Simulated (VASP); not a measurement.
# MgZn3O4 (Cmmm) in VASP: further runs, part 2 of 2

VASP 6.6.1. Earlier steps stand in the parts before.

### Step 3. Relaxation of cell and atoms, PBE

This run uses another cell than the first one, of 12.15 Å³/atom.

Contents of INCAR:

```
PREC     = Accurate       # precision mode
ENCUT    = 600            # plane-wave cutoff, eV
EDIFF    = 1E-7           # SCF threshold, eV
ISMEAR   = 0              # smearing method
SIGMA    = 0.1            # smearing width, eV
LREAL    = F              # projectors in reciprocal space
LASPH    = T              # aspherical terms in the spheres
NELM     = 120            # most SCF steps
ALGO     = Normal         # electronic algorithm
ISIF     = 3              # what is computed and relaxed
LWAVE    = F              # write WAVECAR
LCHARG   = F              # write CHGCAR
GGA      = PE             # functional
IBRION   = 2              # ionic algorithm
NSW      = 90             # ionic steps
EDIFFG   = -0.04          # ionic threshold
GGA_COMPAT= F            
NELMIN   = 4
```

Contents of KPOINTS:

```
Automatic mesh
0
Gamma
  4 4 6
```

Contents of POSCAR:

```
MgZn3O4
1.0
    3.2514586400     -4.5982569100      0.0000000000
    3.2514586400      4.5982569100      0.0000000000
    0.0000000000      0.0000000000      3.2514586400
Mg Zn O
1 3 4
Direct
    0.5000000000      0.5000000000      0.5000000000
    0.0000000000      0.5000000000      0.0000000000
    0.0000000000      0.0000000000      0.5000000000
    0.5000000000      0.0000000000      0.0000000000
    0.7500000000      0.7500000000      0.0000000000
    0.7500000000      0.2500000000      0.5000000000
    0.2500000000      0.7500000000      0.5000000000
    0.2500000000      0.2500000000      0.0000000000
```

Potentials or basis: VASP PAW PBE potentials, release 64 (Mg, Zn, O).

Command:

```bash
$ cat potpaw_PBE.64/Mg/POTCAR potpaw_PBE.64/Zn/POTCAR potpaw_PBE.64/O/POTCAR > POTCAR
$ mpirun -np 1 vasp_std > vasp.out
```

OUTCAR:

```text
PREC = Accurate
   ENCUT = 600
   EDIFF = 1E-7
   ISMEAR = 0
   LREAL = F
   LASPH = T
   NELM = 120
   ISIF = 3
   GGA = PE
   IBRION = 2
   NSW = 90
   EDIFFG = -0.04
   NELMIN = 4

 ion  position               nearest neighbor table
   1  0.500  0.500  0.500-   5 2.30   8 2.30   5 2.30   8 2.30   7 2.30   6 2.30   3 3.25   3 3.25
                             4 3.25   2 3.25   4 3.25   4 3.25   4 3.25   2 3.25   2 3.25   2 3.25
   2  0.000  0.500  0.000-   6 2.30   7 2.30   6 2.30   7 2.30   5 2.30   8 2.30   1 3.25   1 3.25
                             1 3.25   1 3.25
   3  0.000  0.000  0.500-   5 2.30   8 2.30   5 2.30   8 2.30   7 2.30   6 2.30   1 3.25   1 3.25

   4  0.500  0.000  0.000-   6 2.30   7 2.30   6 2.30   7 2.30   5 2.30   8 2.30   1 3.25   1 3.25
                             1 3.25   1 3.25
   5  0.750  0.750  0.000-   1 2.30   3 2.30   1 2.30   3 2.30   2 2.30   4 2.30
   6  0.750  0.250  0.500-   2 2.30   4 2.30   2 2.30   4 2.30   3 2.30   1 2.30
   7  0.250  0.750  0.500-   2 2.30   4 2.30   2 2.30   4 2.30   3 2.30   1 2.30
   8  0.250  0.250  0.000-   1 2.30   3 2.30   1 2.30   3 2.30   2 2.30   4 2.30

  LATTYP: Found a base centered orthorhombic cell.
 ALAT       =     6.5029172800
 B/A-ratio  =     1.4142135635
 C/A-ratio  =     0.5000000000

  Lattice vectors:

 A1 = (   3.2514586400,  -4.5982569100,   0.0000000000)
 A2 = (   3.2514586400,   4.5982569100,   0.0000000000)
 A3 = (   0.0000000000,   0.0000000000,   3.2514586400)

Analysis of symmetry for initial positions (statically):
=====================================================================
 Subroutine PRICEL returns:
 Original cell was already a primitive cell.

 Routine SETGRP: Setting up the symmetry group for a
 base centered orthorhombic supercell.

 Subroutine GETGRP returns: Found  8 space group operations
 (whereof  8 operations were pure point group operations)
 out of a pool of  8 trial point group operations.

The static configuration has the point symmetry D_2h.

Analysis of symmetry for dynamics (positions and initial velocities):
=====================================================================
 Subroutine PRICEL returns:
 Original cell was already a primitive cell.

 Routine SETGRP: Setting up the symmetry group for a
 base centered orthorhombic supercell.

 Subroutine GETGRP returns: Found  8 space group operations
 (whereof  8 operations were pure point group operations)
 out of a pool of  8 trial point group operations.

The dynamic configuration has the point symmetry D_2h.

 Subroutine INISYM returns: Found  8 space group operations
 (whereof  8 operations are pure point group operations),
 and found     1 'primitive' translations

----------------------------------------------------------------------------------------

                                     Primitive cell

  volume of cell :      97.2254

  direct lattice vectors                    reciprocal lattice vectors
     3.251458640 -4.598256910  0.000000000     0.153777137 -0.108736856  0.000000000
     3.251458640  4.598256910  0.000000000     0.153777137  0.108736856  0.000000000
     0.000000000  0.000000000  3.251458640     0.000000000  0.000000000  0.307554274

  length of vectors
     5.631691566  5.631691566  3.251458640     0.188337760  0.188337760  0.307554274

  position of ions in fractional coordinates (direct lattice)
     0.500000000  0.500000000  0.500000000
     0.000000000  0.500000000  0.000000000
     0.000000000  0.000000000  0.500000000
     0.500000000  0.000000000  0.000000000
     0.750000000  0.750000000  0.000000000
     0.750000000  0.250000000  0.500000000
     0.250000000  0.750000000  0.500000000
     0.250000000  0.250000000  0.000000000

  ion indices of the primitive-cell ions
   primitive index   ion index
                 1           1
                 2           2
                 3           3
                 4           4
                 5           5
                 6           6
                 7           7
                 8           8

----------------------------------------------------------------------------------------

 KPOINTS: Automatic mesh

Automatic generation of k-mesh.
 Grid dimensions read from file:
 generate k-points for:    4    4    6

 Generating k-lattice:

  Cartesian coordinates                     Fractional coordinates (reciprocal lattice)
     0.038444284 -0.027184214  0.000000000     0.250000000  0.000000000  0.000000000
     0.038444284  0.027184214  0.000000000     0.000000000  0.250000000  0.000000000
     0.000000000  0.000000000  0.051259046     0.000000000  0.000000000  0.166666667

  Length of vectors
     0.047084440  0.047084440  0.051259046

  Shift w.r.t. Gamma in fractional coordinates (k-lattice)
     0.000000000  0.000000000  0.000000000

 Subroutine IBZKPT returns following result:
 ===========================================

 Found     28 irreducible k-points:

 Following reciprocal coordinates:
            Coordinates               Weight
  0.000000  0.000000  0.000000      1.000000
  0.250000  0.000000  0.000000      4.000000
  0.500000  0.000000  0.000000      2.000000
  0.250000  0.250000  0.000000      2.000000
  0.500000  0.250000  0.000000      4.000000
 -0.250000  0.250000  0.000000      2.000000
[... 16 lines left out ...]
  0.250000  0.000000  0.500000      4.000000
  0.500000  0.000000  0.500000      2.000000
 [... further k-points ...]
   k-points           NKPTS =     28   k-points in BZ     NKDIM =     28   number of bands    NBANDS=     37
   number of dos      NEDOS =    301   number of ions     NIONS =      8
   total plane-waves  NPLWV =  64512
   dimension x,y,z NGX =    48 NGY =   48 NGZ =   28
   dimension x,y,z NGXF=    96 NGYF=   96 NGZF=   56
   ions per type =               1   3   4
   NGX,Y,Z   is equivalent  to a cutoff of  14.17, 14.17, 14.32 a.u.
   NGXF,Y,Z  is equivalent  to a cutoff of  28.34, 28.34, 28.63 a.u.
 SYSTEM =  unknown system
   PREC   = accura    normal or accurate (medium, high low for compatibility)
   ISTART =      0    job   : 0-new  1-cont  2-samecut
   ICHARG =      2    charge: 1-file 2-atom 10-const
   ISPIN  =      1    spin polarized calculation?
   LNONCOLLINEAR =      F non collinear calculations
   LSORBIT =      F    spin-orbit coupling
   LASPH  =      T    aspherical Exc in radial PAW
   ENCUT  =  600.0 eV  44.10 Ry    6.64 a.u.  11.25 11.25  6.49*2*pi/ulx,y,z
   NELM   =    120;   NELMIN=  4; NELMDL= -5     # of ELM steps
   EDIFF  = 0.1E-06   stopping-criterion for ELM
   LREAL  =      F    real-space projection
   EDIFFG = -.4E-01   stopping-criterion for IOM
   NSW    =     90    number of steps for IOM
   IBRION =      2    ionic relax: 0-MD 1-quasi-New 2-CG
   NFREE  =      1    steps in history (QN), initial steepest desc. (CG)
   ISIF   =      3    stress and relaxation
   ISYM   =      2    0-nonsym 1-usesym 2-fastsym
   POTIM  = 0.5000    time-step for ionic-motion
   TEBEG  =    0.0;   TEEND  =   0.0 temperature during run
   PSTRESS=    0.0 pullay stress
   NELECT =      62.0000    total number of electrons
   NUPDOWN=      -1.0000    fix difference up-down
   EMIN   =  10.00;   EMAX   =-10.00  energy-range for DOS
   EFERMI =   0.00;   METHOD = LEGACY
   ISMEAR =     0;   SIGMA  =   0.10  broadening in eV -4-tet -1-fermi 0-gaus
   EFERMI_NEDOS =   21; number of points for ismear=-14 and -15
   IALGO  =     38    algorithm
   IMIX   =      4    mixing-type and parameters
     AMIX     =   0.40;   BMIX     =  1.00
     AMIX_MAG =   1.60;   BMIX_MAG =  1.00
  volume/ion in A,a.u.               =      12.15        82.01
  Fermi-wavevector in a.u.,A,eV,Ry     =   1.409112  2.662835 27.015680  1.985596
  Thomas-Fermi vector in A             =   2.531201
   LORBIT       =      0    0 simple, 1 ext, 2 COOP (PROOUT), +10 PAW based schemes
   GGA     = PE    functional components
   LHFCALC =     F    Hartree Fock is set to
   AEXX    =    0.0000 exact exchange contribution
   IVDW    =     0    specifies the selected vdW correction
   LEPSILON=     F    determine dielectric tensor
   LRPA    =     F    only Hartree local field effects (RPA)
 conjugate gradient relaxation of ions
 non-spin polarized calculation
 Gauss-broadening in eV      SIGMA  =   0.10
  energy-cutoff  :      600.00
  volume of cell :       97.23
 maximum number of plane-waves:      3274
 NGX is ok and might be reduce to    48
   NGX = 23   NGY = 23   NGZ = 13

--------------------------------------- Ionic step        1  -------------------------------------------

 number of electron      62.0000027 magnetization

 Free energy of the ion-electron system (eV)
  ---------------------------------------------------
  ext. energy  EPLUGINS =         0.00000000
  ---------------------------------------------------
  free energy    TOTEN  =       -36.58382724 eV

  energy without entropy =      -36.58377097  energy(sigma->0) =      -36.58379910

 E-fermi :   1.3000     XC(G=0): -10.8121

 val. band max:        1.1026806291   @ k =   0.0000   0.0000   0.0000
 cond. band min:       1.4763283598   @ k =   0.0000   0.0000   0.0000
 fundamental gap:      0.3736477307
 Fermi energy:         1.2999585803

 k-point     1 :       0.0000    0.0000    0.0000
  band No.  band energies     occupation
      1     -15.7688      2.00000
      2     -14.9851      2.00000
      3     -14.9241      2.00000
      4     -14.8418      2.00000
      5      -4.6297      2.00000
      6      -4.5318      2.00000
[... 1160 lines left out ...]
--------------------------------------- Ionic step        6  -------------------------------------------

 number of electron      62.0000039 magnetization

 Free energy of the ion-electron system (eV)
  ---------------------------------------------------
  ext. energy  EPLUGINS =         0.00000000
  ---------------------------------------------------
  free energy    TOTEN  =       -37.87483832 eV

  energy without entropy =      -37.87483832  energy(sigma->0) =      -37.87483832

 E-fermi :   3.2134     XC(G=0): -11.7872

 val. band max:        2.7490034734   @ k =   0.0000   0.0000   0.0000
 cond. band min:       3.8928947424   @ k =   0.0000   0.0000   0.0000
 fundamental gap:      1.1438912690
 Fermi energy:         3.2133681701

 k-point     1 :       0.0000    0.0000    0.0000
  band No.  band energies     occupation
      1     -15.4832      2.00000
      2     -14.2738      2.00000
      3     -14.1950      2.00000
      4     -14.0919      2.00000
      5      -4.2086      2.00000
      6      -3.9750      2.00000
[... 986 lines left out ...]
  FREE ENERGIE OF THE ION-ELECTRON SYSTEM (eV)
  ---------------------------------------------------
  free  energy   TOTEN  =       -37.8748383231 eV

  energy  without entropy=      -37.8748383231  energy(sigma->0) =      -37.87483832

 reached required accuracy - stopping structural energy minimisation
```

Run time: 16 min. Hardware: 1 thread of Oxide Virtual Turin-like, shared host; peak memory 0.29 GiB.

What came out:

```yaml
Free_energy: -37.8748 eV
Relaxed_volume: 10.07 Å³/atom
Relaxed_cell: a = 5.286 Å, b = 5.286 Å, c = 3.059 Å, α = 90.00°, β = 90.00°, γ = 109.52°
Space_group_after_relaxing_to_0.1_Å: Cmmm (No. 65)
Energy_gained_by_relaxing: 161.4 meV/atom
Ionic_steps: 6
Pressure_after_relaxing: -0.5 GPa
Largest_force_after_relaxing: 0.008 eV/Å
Band_gap_on_the_k_mesh: 1.14 eV
```

Forces on the atoms (eV/Å):
```
Mg   0.000  0.000  0.000
Zn   0.000  0.000  0.000
Zn   0.000  0.000  0.000
Zn   0.000  0.000  0.000
O   -0.001  0.000  0.000
O    0.000 -0.008  0.000
O    0.000  0.008  0.000
O    0.001  0.000  0.000
```

Stress tensor (GPa, compression positive):
```
-0.43  0.00  0.00
 0.00 -0.54  0.00
 0.00  0.00 -0.54
```

The path:
```tsv
step	energy change (eV)	largest force (eV/Å)	pressure (GPa)	volume (Å³)
1	0.0000	0.2487	-20.26	97.23
2	-1.2107	0.3881	7.34	77.16
3	-1.2792	0.3565	0.18	80.29
4	-1.2787	0.3532	-0.43	80.61
5	-1.2896	0.1193	-0.50	80.57
6	-1.2910	0.0077	-0.50	80.55
```

Final structure:
```xyz
8
Lattice="3.0499 -4.3171 0.0000 3.0499 4.3171 0.0000 0.0000 0.0000 3.0587" Properties=species:S:1:pos:R:3 pbc="T T T"
Mg    3.0499    0.0000    1.5294
Zn    1.5250    2.1586    0.0000
Zn    0.0000    0.0000    1.5294
Zn    1.5250   -2.1586    0.0000
O     4.5414    0.0000    0.0000
O     3.0499   -2.1373    1.5294
O     3.0499    2.1373    1.5294
O     1.5584    0.0000    0.0000
```

Caveat: the volume moved by over 15 % at a fixed basis, so the end points are rough.
